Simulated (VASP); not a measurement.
The system is CoO.

```
Co O
1.0
     0.00000    2.27124    2.27124
     2.27124    0.00000    2.27124
     2.27124    2.27124    0.00000
Co O
1 1
Cartesian
  0.0000 0.0000 0.0000
  1.1356 1.1356 1.1356
```

- Program: VASP 6.6.1
- Task: relaxation of cell and atoms
- Functional: r2SCAN
- Potentials or basis: VASP PAW PBE potentials, release 64 (Co, O)
- Cutoff: 600 eV
- k mesh: 14 × 14 × 14
- Occupations: gaussian, width 0.02 eV
- Spin: no spin polarisation

At the start: pressure -22.5 GPa; volume 11.72 Å³/atom.

Where does the relaxation end?

Over 6 steps the energy falls by 132.3 meV/atom and the volume is 10.09 Å³/atom (-13.9 %); space group F-43m (No. 216, to 0.1 Å) before and after.

The path:
| step | energy change (eV) | largest force (eV/Å) | pressure (GPa) | volume (Å³) |
| --- | --- | --- | --- | --- |
| 1 | 0.0000 | 0.0000 | -22.51 | 23.43 |
| 2 | -0.1216 | 0.0000 | 26.57 | 18.28 |
| 3 | -0.2645 | 0.0000 | -0.25 | 20.21 |
| 4 | -0.2645 | 0.0000 | 0.37 | 20.15 |
| 5 | -0.2645 | 0.0000 | -0.40 | 20.21 |
| 6 | -0.2646 | 0.0000 | -0.01 | 20.17 |

Final structure:
```
CELL_PARAMETERS angstrom
0.00000 2.16069 2.16069
2.16069 0.00000 2.16069
2.16069 2.16069 0.00000
ATOMIC_POSITIONS crystal
Co 0.00000 0.00000 0.00000
O 0.25000 0.25000 0.25000
```

Caveat: the PAW data sets were made with another functional, which shifts forces and pressure a little; an odd number of electrons without spin polarisation forces a metal; a magnetic or distorted state may lie lower; the run has no spin polarisation.

Timing: the r2SCAN cell relaxation behind this (2 atoms in its input) took 16 min on one MPI rank of Intel Xeon 8259CL. Launch command: `mpirun -np 1 vasp_std > vasp.out`. The host was shared with other jobs.
